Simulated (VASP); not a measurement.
# AgO2 (Pnnm) in VASP: further runs

Runs on AgO2. Level: PBE. Tasks: relaxation of shape and atoms at fixed volume.

All numbers are computed with VASP 6.6.1; they aren't measurements. Logs are shortened: lines on timing, memory, paths and dates and some standing lists are left out, and cuts for length are marked.

**1. The cell of the first run**

Symmetry: Pnnm, No. 58, orthorhombic system. The conventional cell has a = 4.076 Å, b = 5.139 Å, c = 3.435 Å, α = 90.00°, β = 90.00°, γ = 90.00°. Within 2.9 Å of Ag (site symmetry 2/m) lie 6 O at 2.23 to 2.31 Å. Within 1.8 Å of O (site symmetry m) lie 1 O at 1.38 Å.

**2. Relaxation of shape and atoms at fixed volume, PBE (11.99 Å³/atom)**

Input file INCAR:

```
ALGO = Normal
EDIFF = 1E-6
EDIFFG = -0.01
ENCUT = 600
GGA = PE
IBRION = 2
ISIF = 4
ISMEAR = 0
LASPH = T
LCHARG = F
LREAL = F
LWAVE = F
NELM = 100
NSW = 50
PREC = Accurate
SIGMA = 0.1
```

Input file KPOINTS:

```
k-points
0
Gamma
  8 6 10
```

Input file POSCAR:

```
AgO2
1.0
    4.0758029504      0.0000000000      0.0000000000
    0.0000000000      5.1394071257      0.0000000000
    0.0000000000      0.0000000000      3.4350048814
Ag O
2 4
Direct
    0.0000000000      0.0000000000      0.0000000000
    0.5000000000      0.5000000000      0.5000000000
    0.8644729763      0.5800037652      0.0000000000
    0.1355270237      0.4199962348      0.0000000000
    0.3644729763      0.9199962348      0.5000000000
    0.6355270237      0.0800037652      0.5000000000
```

Potentials or basis: VASP PAW PBE potentials, release 64 (Ag, O).

On the command line:

```bash
$ cat potpaw_PBE.64/Ag/POTCAR potpaw_PBE.64/O/POTCAR > POTCAR
$ mpirun -np 1 vasp_std > vasp.out
```

OUTCAR:

```text
EDIFF = 1E-6
   EDIFFG = -0.01
   ENCUT = 600
   GGA = PE
   IBRION = 2
   ISIF = 4
   ISMEAR = 0
   LASPH = T
   LREAL = F
   NELM = 100
   NSW = 50
   PREC = Accurate

 ion  position               nearest neighbor table
   1  0.000  0.000  0.000-   3 2.23   4 2.23   5 2.31   6 2.31   5 2.31   6 2.31
   2  0.500  0.500  0.500-   5 2.23   6 2.23   3 2.31   4 2.31   3 2.31   4 2.31
   3  0.864  0.580  0.000-   4 1.38   1 2.23   2 2.31   2 2.31
   4  0.136  0.420  0.000-   3 1.38   1 2.23   2 2.31   2 2.31
   5  0.364  0.920  0.500-   6 1.38   2 2.23   1 2.31   1 2.31
   6  0.636  0.080  0.500-   5 1.38   2 2.23   1 2.31   1 2.31

  LATTYP: Found a simple orthorhombic cell.
 ALAT       =     3.4350048814
 B/A-ratio  =     1.1865493911
 C/A-ratio  =     1.4961862656

  Lattice vectors:

 A1 = (   0.0000000000,   0.0000000000,   3.4350048814)
 A2 = (   4.0758029504,   0.0000000000,   0.0000000000)
 A3 = (   0.0000000000,   5.1394071257,   0.0000000000)

Analysis of symmetry for initial positions (statically):
=====================================================================
 Subroutine PRICEL returns:
 Original cell was already a primitive cell.

 Routine SETGRP: Setting up the symmetry group for a
 simple orthorhombic supercell.

 Subroutine GETGRP returns: Found  8 space group operations
 (whereof  4 operations were pure point group operations)
 out of a pool of  8 trial point group operations.

The static configuration has the point symmetry C_2h.
 The point group associated with its full space group is D_2h.

Analysis of symmetry for dynamics (positions and initial velocities):
=====================================================================
 Subroutine PRICEL returns:
 Original cell was already a primitive cell.

 Routine SETGRP: Setting up the symmetry group for a
 simple orthorhombic supercell.

 Subroutine GETGRP returns: Found  8 space group operations
 (whereof  4 operations were pure point group operations)
 out of a pool of  8 trial point group operations.

The dynamic configuration has the point symmetry C_2h.
 The point group associated with its full space group is D_2h.

 Subroutine INISYM returns: Found  8 space group operations
 (whereof  4 operations are pure point group operations),
 and found     1 'primitive' translations

----------------------------------------------------------------------------------------

                                     Primitive cell

  volume of cell :      71.9538

  direct lattice vectors                    reciprocal lattice vectors
     4.075802950  0.000000000  0.000000000     0.245350428  0.000000000  0.000000000
     0.000000000  5.139407126  0.000000000     0.000000000  0.194574972  0.000000000
     0.000000000  0.000000000  3.435004881     0.000000000  0.000000000  0.291120401

  length of vectors
     4.075802950  5.139407126  3.435004881     0.245350428  0.194574972  0.291120401

  position of ions in fractional coordinates (direct lattice)
     0.000000000  0.000000000  0.000000000
     0.500000000  0.500000000  0.500000000
     0.864472976  0.580003765  0.000000000
     0.135527024  0.419996235  0.000000000
     0.364472976  0.919996235  0.500000000
     0.635527024  0.080003765  0.500000000

  ion indices of the primitive-cell ions
   primitive index   ion index
                 1           1
                 2           2
                 3           3
                 4           4
                 5           5
                 6           6

----------------------------------------------------------------------------------------

 KPOINTS: k-points

Automatic generation of k-mesh.
 Grid dimensions read from file:
 generate k-points for:    8    6   10

 Generating k-lattice:

  Cartesian coordinates                     Fractional coordinates (reciprocal lattice)
     0.030668804  0.000000000  0.000000000     0.125000000  0.000000000  0.000000000
     0.000000000  0.032429162  0.000000000     0.000000000  0.166666667  0.000000000
     0.000000000  0.000000000  0.029112040     0.000000000  0.000000000  0.100000000

  Length of vectors
     0.030668804  0.032429162  0.029112040

  Shift w.r.t. Gamma in fractional coordinates (k-lattice)
     0.000000000  0.000000000  0.000000000

 Subroutine IBZKPT returns following result:
 ===========================================

 Found    120 irreducible k-points:

 Following reciprocal coordinates:
            Coordinates               Weight
  0.000000  0.000000  0.000000      1.000000
  0.125000  0.000000  0.000000      2.000000
  0.250000  0.000000  0.000000      2.000000
  0.375000  0.000000  0.000000      2.000000
  0.500000  0.000000  0.000000      1.000000
  0.000000  0.166667  0.000000      2.000000
[... 16 lines left out ...]
  0.250000  0.000000  0.100000      4.000000
  0.375000  0.000000  0.100000      4.000000
 [... further k-points ...]
   k-points           NKPTS =    120   k-points in BZ     NKDIM =    120   number of bands    NBANDS=     27
   number of dos      NEDOS =    301   number of ions     NIONS =      6
   total plane-waves  NPLWV =  42336
   dimension x,y,z NGX =    36 NGY =   42 NGZ =   28
   dimension x,y,z NGXF=    72 NGYF=   84 NGZF=   56
   ions per type =               2   4
   NGX,Y,Z   is equivalent  to a cutoff of  14.68, 13.59, 13.55 a.u.
   NGXF,Y,Z  is equivalent  to a cutoff of  29.37, 27.17, 27.10 a.u.
 SYSTEM =  unknown system
   PREC   = accura    normal or accurate (medium, high low for compatibility)
   ISTART =      0    job   : 0-new  1-cont  2-samecut
   ICHARG =      2    charge: 1-file 2-atom 10-const
   ISPIN  =      1    spin polarized calculation?
   LNONCOLLINEAR =      F non collinear calculations
   LSORBIT =      F    spin-orbit coupling
   LASPH  =      T    aspherical Exc in radial PAW
   ENCUT  =  600.0 eV  44.10 Ry    6.64 a.u.   8.14 10.26  6.86*2*pi/ulx,y,z
   NELM   =    100;   NELMIN=  2; NELMDL= -5     # of ELM steps
   EDIFF  = 0.1E-05   stopping-criterion for ELM
   LREAL  =      F    real-space projection
   EDIFFG = -.1E-01   stopping-criterion for IOM
   NSW    =     50    number of steps for IOM
   IBRION =      2    ionic relax: 0-MD 1-quasi-New 2-CG
   NFREE  =      1    steps in history (QN), initial steepest desc. (CG)
   ISIF   =      4    stress and relaxation
   ISYM   =      2    0-nonsym 1-usesym 2-fastsym
   POTIM  = 0.5000    time-step for ionic-motion
   TEBEG  =    0.0;   TEEND  =   0.0 temperature during run
   PSTRESS=    0.0 pullay stress
   NELECT =      46.0000    total number of electrons
   NUPDOWN=      -1.0000    fix difference up-down
   EMIN   =  10.00;   EMAX   =-10.00  energy-range for DOS
   EFERMI =   0.00;   METHOD = LEGACY
   ISMEAR =     0;   SIGMA  =   0.10  broadening in eV -4-tet -1-fermi 0-gaus
   EFERMI_NEDOS =   21; number of points for ismear=-14 and -15
   IALGO  =     38    algorithm
   IMIX   =      4    mixing-type and parameters
     AMIX     =   0.40;   BMIX     =  1.00
     AMIX_MAG =   1.60;   BMIX_MAG =  1.00
  volume/ion in A,a.u.               =      11.99        80.93
  Fermi-wavevector in a.u.,A,eV,Ry     =   1.410294  2.665069 27.061015  1.988929
  Thomas-Fermi vector in A             =   2.532262
   LORBIT       =      0    0 simple, 1 ext, 2 COOP (PROOUT), +10 PAW based schemes
   GGA     = PE    functional components
   LHFCALC =     F    Hartree Fock is set to
   AEXX    =    0.0000 exact exchange contribution
   IVDW    =     0    specifies the selected vdW correction
   LEPSILON=     F    determine dielectric tensor
   LRPA    =     F    only Hartree local field effects (RPA)
 conjugate gradient relaxation of ions
 non-spin polarized calculation
 Gauss-broadening in eV      SIGMA  =   0.10
  energy-cutoff  :      600.00
  volume of cell :       71.95
 maximum number of plane-waves:      2432
 NGX is ok and might be reduce to    36

--------------------------------------- Ionic step        1  -------------------------------------------

 number of electron      45.9999995 magnetization

 Free energy of the ion-electron system (eV)
  ---------------------------------------------------
  ext. energy  EPLUGINS =         0.00000000
  ---------------------------------------------------
  free energy    TOTEN  =       -24.93372335 eV

  energy without entropy =      -24.91739780  energy(sigma->0) =      -24.92556058

------------------------ aborting loop because EDIFF is reached ----------------------------------------

  FORCE on cell =-STRESS in cart. coord.  units (eV):
  Direction    XX          YY          ZZ          XY          YZ          ZX
  --------------------------------------------------------------------------------------
  -------------------------------------------------------------------------------------
  Total        5.1727964      4.8054166      3.8913169      0.0000000      0.0000000      0.0000000
  in kB      115.1814139    107.0010561     86.6470178      0.0000000      0.0000000      0.0000000
  external PRESSURE =     102.9431626 kB  Pullay stress =       0.0000000 kB
[... 185 lines left out ...]
  energy  without entropy=      -24.9340637793  energy(sigma->0) =      -24.94223125

--------------------------------------- Ionic step        6  -------------------------------------------

 number of electron      45.9999986 magnetization

 Free energy of the ion-electron system (eV)
  ---------------------------------------------------
  ext. energy  EPLUGINS =         0.00000000
  ---------------------------------------------------
  free energy    TOTEN  =       -24.95047875 eV

  energy without entropy =      -24.93401714  energy(sigma->0) =      -24.94224795

 E-fermi :   5.1412     XC(G=0): -11.0404

 val. band max:        5.1379174255   @ k =   0.0000   0.1667   0.2000
 cond. band min:       5.1502979968   @ k =   0.0000   0.3333   0.1000
 fundamental gap:      0.0123805713
 Fermi energy:         5.1411527495

 k-point     1 :       0.0000    0.0000    0.0000
  band No.  band energies     occupation
      1     -18.3543      2.00000
      2     -18.0835      2.00000
      3     -10.6149      2.00000
      4     -10.5133      2.00000
      5      -3.2080      2.00000
      6      -3.1840      2.00000
[... 709 lines left out ...]
     26       8.7363      0.00000
     27      11.2270      0.00000

 [... further k-points ...]

------------------------ aborting loop because EDIFF is reached ----------------------------------------

  FORCE on cell =-STRESS in cart. coord.  units (eV):
  Direction    XX          YY          ZZ          XY          YZ          ZX
  --------------------------------------------------------------------------------------
  -------------------------------------------------------------------------------------
  Total        4.0245819      4.0356270      4.0204080     -0.0000000      0.0000000      0.0000000
  in kB       89.6143990     89.8603371     89.5214578     -0.0000000      0.0000000      0.0000000
  external PRESSURE =      89.6653980 kB  Pullay stress =       0.0000000 kB
[... 21 lines left out ...]
  FREE ENERGIE OF THE ION-ELECTRON SYSTEM (eV)
  ---------------------------------------------------
  free  energy   TOTEN  =       -24.9504787468 eV

  energy  without entropy=      -24.9340171444  energy(sigma->0) =      -24.94224795

 reached required accuracy - stopping structural energy minimisation
```

Run time: 10 min. Hardware: 1 thread of Intel Xeon Platinum 8124M at 3.00GHz (Skylake/Cascade Lake), shared host; peak memory 0.37 GiB.

Results:

| Property | Result |
| --- | --- |
| Free energy | -24.9505 eV |
| Energy gained by relaxing | 2.8 meV/atom |
| Ionic steps | 6 |
| Pressure after relaxing | 9.0 GPa |
| Largest force after relaxing | 0.008 eV/Å |
| Band gap on the k mesh | zero (bands 23 and 24 overlap by 2.39 eV) |

Forces on the atoms (eV/Å):
```
Ag   0.000  0.000  0.000
Ag   0.000  0.000  0.000
O   -0.008  0.003  0.000
O    0.008 -0.003  0.000
O   -0.008 -0.003  0.000
O    0.008  0.003  0.000
```

Step by step:
| step | energy change (eV) | largest force (eV/Å) | pressure (GPa) | volume (Å³) |
| --- | --- | --- | --- | --- |
| 1 | 0.0000 | 0.6889 | 10.29 | 71.95 |
| 2 | 0.0338 | 1.0171 | 6.92 | 71.95 |
| 3 | -0.0166 | 0.0058 | 8.97 | 71.95 |
| 4 | -0.0166 | 0.0087 | 9.00 | 71.95 |
| 5 | -0.0167 | 0.0079 | 9.00 | 71.95 |
| 6 | -0.0168 | 0.0080 | 8.97 | 71.95 |

Final structure:
```xyz
6
Lattice="4.0761 0.0000 0.0000 0.0000 5.1528 0.0000 0.0000 0.0000 3.4258" Properties=species:S:1:pos:R:3 pbc="T T T"
Ag    0.0000    0.0000    0.0000
Ag    2.0381    2.5764    1.7129
O     3.5148    2.9959    0.0000
O     0.5613    2.1569    0.0000
O     1.4767    4.7333    1.7129
O     2.5994    0.4195    1.7129
```

**3. Relaxation of shape and atoms at fixed volume, PBE (12.39 Å³/atom)**

This run uses another cell than the first one, of 12.39 Å³/atom.

Input file INCAR:

```
SYSTEM = AgO2
PREC = Accurate
ENCUT = 600
EDIFF = 1E-7
ISMEAR = 0
SIGMA = 0.1
LREAL = .FALSE.
LASPH = .TRUE.
NELM = 80
ALGO = Normal
ISIF = 4
LWAVE = .FALSE.
LCHARG = .FALSE.
GGA = PE
IBRION = 2
NSW = 50
EDIFFG = -0.01
```

Input file KPOINTS:

```
Automatic mesh
0
G
  8 6 10
  0 0 0
```

Input file POSCAR:

```
AgO2
1.0
    4.1282173364      0.0000000000      0.0000000000
    0.0000000000      5.1770712772      0.0000000000
    0.0000000000      0.0000000000      3.4777096774
Ag O
2 4
Direct
    0.0000000000      0.0000000000      0.0000000000
    0.5000000000      0.5000000000      0.5000000000
    0.8662074660      0.5794293919      0.0000000000
    0.1337925340      0.4205706081      0.0000000000
    0.3662074660      0.9205706081      0.5000000000
    0.6337925340      0.0794293919      0.5000000000
```

Potentials or basis: VASP PAW PBE potentials, release 64 (Ag, O).

On the command line:

```bash
$ cat potpaw_PBE.64/Ag/POTCAR potpaw_PBE.64/O/POTCAR > POTCAR
$ mpirun -np 1 vasp_std > vasp.out
```

It took 18 min on 1 thread of Intel Xeon Platinum 8124M at 3.00GHz (Skylake/Cascade Lake), shared host; peak memory 0.38 GiB.

It converged, with:

```yaml
Free_energy: -25.0597 eV
Energy_gained_by_relaxing: 3.0 meV/atom
Ionic_steps: 11
Pressure_after_relaxing: 5.1 GPa
Largest_force_after_relaxing: 0.009 eV/Å
Band_gap_on_the_k_mesh: zero (bands 23 and 24 overlap by 2.23 eV)
```

Forces in eV/Å, atoms in the order of the input:
```
Ag   0.000  0.000  0.000
Ag   0.000  0.000  0.000
O    0.005 -0.008  0.000
O   -0.005  0.008  0.000
O    0.005  0.008  0.000
O   -0.005 -0.008  0.000
```

Stress tensor (GPa, compression positive):
```
5.03 0.00 0.00
0.00 5.06 0.00
0.00 0.00 5.17
```

Step by step:
| step | energy change (eV) | largest force (eV/Å) | pressure (GPa) | volume (Å³) |
| --- | --- | --- | --- | --- |
| 1 | 0.0000 | 0.7049 | 6.52 | 74.33 |
| 2 | 0.0342 | 1.0241 | 3.03 | 74.33 |
| 3 | -0.0175 | 0.0057 | 5.13 | 74.33 |
| 4 | -0.0175 | 0.0101 | 5.14 | 74.33 |
| 5 | -0.0176 | 0.0102 | 5.14 | 74.33 |
| 6 | -0.0178 | 0.0106 | 5.13 | 74.33 |
| 7 | -0.0177 | 0.0121 | 5.11 | 74.33 |
| 8 | -0.0178 | 0.0110 | 5.12 | 74.33 |
| 9 | -0.0178 | 0.0248 | 5.06 | 74.33 |
| 10 | -0.0178 | 0.0110 | 5.09 | 74.33 |
| 11 | -0.0178 | 0.0095 | 5.09 | 74.33 |

Final structure:
```yaml
crystal:
  lattice:
    - [4.11865, 0.00000, 0.00000]
    - [0.00000, 5.19954, 0.00000]
    - [0.00000, 0.00000, 3.47073]
  atoms:
    - { symbol: Ag, position: [0.00000, 0.00000, 0.00000] }
    - { symbol: Ag, position: [0.50000, 0.50000, 0.50000] }
    - { symbol: O, position: [0.86345, 0.58061, 0.00000] }
    - { symbol: O, position: [0.13655, 0.41939, 0.00000] }
    - { symbol: O, position: [0.36345, 0.91939, 0.50000] }
    - { symbol: O, position: [0.63655, 0.08061, 0.50000] }
```

Levels at points of the mesh, in eV from the Fermi level:
```
           k point  band 19  band 20  band 21  band 22  band 23  band 24  band 25  band 26  band 27
(0.00, 0.00, 0.00)    -3.04    -2.69    -1.44     0.63     0.63     1.01     2.38     4.00     4.41
(0.50, 0.00, 0.00)    -1.72    -1.72    -1.08    -1.08    -0.29    -0.29     2.75     2.75     6.57
(0.00, 0.50, 0.00)    -2.63    -2.63    -0.84    -0.84     0.47     0.47     2.91     2.91     5.82
(0.50, 0.50, 0.00)    -1.63    -1.63    -1.56    -1.56    -1.39    -1.39     3.66     3.66     5.28
(0.00, 0.00, 0.50)    -2.10    -2.10    -1.43    -1.43    -0.41    -0.41     4.69     4.69     5.47
(0.50, 0.00, 0.50)    -2.70    -2.70    -1.39    -1.39     0.84     0.84     3.85     3.85     6.72
(0.00, 0.50, 0.50)    -2.17    -2.17    -1.79    -1.79    -1.39    -1.39     4.72     4.72     6.79
(0.50, 0.50, 0.50)    -2.79    -2.79    -0.60    -0.60    -0.33    -0.33     3.75     3.75     7.22
```
